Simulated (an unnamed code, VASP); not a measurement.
**One calculation of Se, two programs**

File INCAR:

```
SYSTEM = Se
PREC = Accurate
ENCUT = 520
EDIFF = 1E-6
ISMEAR = -1
SIGMA = 0.1
LREAL = .False.
LASPH = .True.
NELM = 150
ALGO = Normal
ISIF = 2
LWAVE = .False.
LCHARG = .False.
MAGMOM = 0 0 0
LORBIT = 11
LSORBIT = .True.
GGA_COMPAT = .False.
LORBMOM = .True.
GGA = CA
NBANDS = 17
```

The input KPOINTS:

```
regular mesh
0
Gamma
  11 11 11
  0 0 0
```

Contents of POSCAR:

```
Se
1.0
    2.7694729991      0.0000000000      0.0000000000
    0.0000000000      2.7694729991      0.0000000000
    0.0000000000      0.0000000000      2.7694729991
Se
1
Direct
    0.0000000000      0.0000000000      0.0000000000
```

Input for the unnamed code:

```yaml
crystal:
  lattice:
    - [2.7694729991, 0.0, 0.0]
    - [0.0, 2.7694729991, 0.0]
    - [0.0, 0.0, 2.7694729991]
  atoms:
    - { symbol: Se, position: [0.0, 0.0, 0.0] }
hamiltonian:
  xc: lda
  pseudopotentials:
    kind: paw_fr
    paw:
      Se: "pseudopotentials/Se.paw"
basis:
  ecutwfc: 420
  fft_grid_basis: typed
kpoints:
  mp_grid: { grid: [11, 11, 11], shift: [0, 0, 0] }
magnetization:
  noncollinear: true
  spin_orbit: true
scf:
  occupations: { method: fermi_dirac, width: 0.1 }
```

Alike in both runs: task single point; functional LDA; k mesh 11 × 11 × 11; occupations fermi-dirac, width 0.1 eV; non-collinear spin, spin-orbit coupling.

|  | VASP | unnamed code |
| --- | --- | --- |
| version | VASP 6.6.1 | unnamed code |
| potentials or method | VASP PAW LDA potentials, release 64 (Se), cutoff 520 eV | plane waves (420 eV) with PAW, fully relativistic with spin-orbit coupling |
| valence electrons in the cell | 6 | 16 |

```csv
,VASP,unnamed code,unnamed code less VASP
net moment per atom (μB),0.00,0.00,0.000
```

LDA's correlation is that of Perdew and Zunger in VASP and of Perdew and Wang (1992) in the unnamed code. VASP's potentials hold 6 valence electrons a cell and the unnamed code's 16, so a difference there can come from the potentials and not from the codes.
